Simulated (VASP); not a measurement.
Input of a VASP 6.6.1 run:

Contents of INCAR:

```
ALGO     = Normal         # electronic algorithm
EDIFF    = 1E-6           # SCF threshold, eV
ENCUT    = 400            # plane-wave cutoff, eV
GGA      = CA             # functional
GGA_COMPAT= False        
ISIF     = 2              # what is computed and relaxed
ISMEAR   = 1              # smearing method
LASPH    = True           # aspherical terms in the spheres
LCHARG   = False          # write CHGCAR
LREAL    = False          # projectors in reciprocal space
LWAVE    = False          # write WAVECAR
NBANDS   = 49             # bands
NELM     = 120            # most SCF steps
PREC     = Accurate       # precision mode
SIGMA    = 0.1            # smearing width, eV
```

The input KPOINTS:

```
k-points
0
Gamma
  3 3 2
```

Contents of POSCAR:

```
TiAl4
1.0
    3.8447514400      3.8447514400      0.0000000000
   -3.8447514400      3.8447514400      0.0000000000
    0.0000000000      0.0000000000      8.6237151200
Ti Al
3 12
Direct
    0.0368625600      0.0077820600     -0.0000910500
    0.7718850300     -0.4759593200      0.4999090300
    0.5244765300      0.5093723800     -0.0000911400
   -0.0879359100      0.0259262200      0.4999089300
    0.0321509700      0.5096059400     -0.0000910700
    0.5360076100      0.0083575800     -0.0000910100
    0.2672659700      0.4569028800      0.4999088600
    0.2832382800      0.2480149400      0.2298609500
    0.2852079000      0.7517834200      0.7517385400
    0.7805219800      0.2665201000      0.7686762300
    0.7850522100      0.7681888700      0.2313353400
    0.2832384800      0.2480148900      0.7699568200
    0.2852078500      0.7517834800      0.2480791500
    0.7805217300      0.2665202200      0.2311417300
    0.7850522600      0.7681889500      0.7684826000
```

Potentials or basis: VASP PAW LDA potentials, release 64 (Ti_sv, Al).

Command:

```bash
$ cat potpaw_LDA.64/Ti_sv/POTCAR potpaw_LDA.64/Al/POTCAR > POTCAR
$ mpirun -np 1 vasp_std > vasp.out
```

Estimate the largest force.

0.141 eV/Å.

Predict the pressure.

-1.0 GPa.

Estimate the band gap on the k mesh.

zero (bands 36 and 37 overlap by 0.43 eV).

Stress tensor (GPa, compression positive):
```
-0.38  0.42  0.00
 0.42 -0.85  0.00
 0.00  0.00 -1.81
```

Caveat: the k points lie up to 0.39 Å⁻¹ apart.

The LDA single point behind this (15 atoms in its input) needed 2 min on one MPI rank of Intel Xeon 8481C. The host was shared with other jobs, which can slow a run.
